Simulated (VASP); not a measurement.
A run of VASP 6.6.1 is set up as follows.

The input INCAR:

```
ALGO = Normal ; EDIFF = 1E-6
ENCUT = 500 ; GGA = PE
GGA_COMPAT = False ; ISIF = 2
ISMEAR = 0 ; LASPH = True
LCHARG = False ; LREAL = False
LWAVE = False ; NBANDS = 11
NELM = 120 ; PREC = Accurate
SIGMA = 0.02
```

Contents of KPOINTS:

```
k-points
0
Gamma
  12 12 12
```

POSCAR

```
Si
1.0
    0.0000000000      2.7348392663      2.7348392663
    2.7348392663      0.0000000000      2.7348392663
    2.7348392663      2.7348392663      0.0000000000
Si
2
Direct
    0.7500000000      0.7500000000      0.7500000000
    0.5000000000      0.5000000000      0.5000000000
```

Potentials or basis: VASP PAW PBE potentials, release 64 (Si).

Launch:

```console
$ cat potpaw_PBE.64/Si/POTCAR > POTCAR
$ mpirun -np 1 vasp_std > vasp.out
```

(1) Predict the band gap on the k mesh.

(2) Estimate the pressure.

Results:

(1) 0.61 eV (least direct gap 2.56 eV).

(2) 0.0 GPa.

Run time: the PBE single point behind this (2 atoms in its input) took 18 s of wall time on one MPI rank of Intel Xeon (Emerald Rapids). The host was shared with other jobs, which can slow a run.
